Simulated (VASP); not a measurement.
A run of VASP 6.6.1 is set up as follows.

The input INCAR:

```
PREC = Accurate
ENCUT = 600
EDIFF = 1E-6
ISMEAR = -1
SIGMA = 0.08
LREAL = False
LASPH = True
NELM = 60
ALGO = Normal
ISIF = 3
LWAVE = False
LCHARG = False
GGA = PS
IBRION = 2
NSW = 60
EDIFFG = -0.005
```

File KPOINTS:

```
Automatic mesh
0
Gamma
  11 11 11
```

Contents of POSCAR:

```
SbP
1.0
    0.0000000000      2.9211096368      2.9211096368
    2.9211096368      0.0000000000      2.9211096368
    2.9211096368      2.9211096368      0.0000000000
Sb P
1 1
Direct
    0.0000000000      0.0000000000      0.0000000000
    0.2500000000      0.2500000000      0.2500000000
```

Potentials or basis: VASP PAW PBE potentials, release 64 (Sb, P).

Launch:

```bash
$ cat potpaw_PBE.64/Sb/POTCAR potpaw_PBE.64/P/POTCAR > POTCAR
$ mpirun -np 1 vasp_std > vasp.out
```

Q: Estimate the relaxed cell.

A: a = 4.390 Å, b = 4.390 Å, c = 4.390 Å, α = 60.00°, β = 60.00°, γ = 60.00°.

Q: Estimate the space group after relaxing (to 0.1 Å).

A: F-43m (No. 216).

Q: Estimate the relaxed volume.

A: 29.92 Å³/atom.

Final structure:
```
Sb P
1.0
     0.00000    3.10437    3.10437
     3.10437    0.00000    3.10437
     3.10437    3.10437    0.00000
Sb P
1 1
Direct
  0.00000 0.00000 0.00000
  0.25000 0.25000 0.25000
```

Caveat: the volume moved by over 15 % at a fixed basis, so the end points are rough; the PAW data sets were made with another functional, which shifts forces and pressure a little.

Cost: the PBEsol cell relaxation behind this (2 atoms in its input) needed 68 s on one MPI rank of AMD EPYC 9R45 (Zen 5). The host was shared with other jobs.
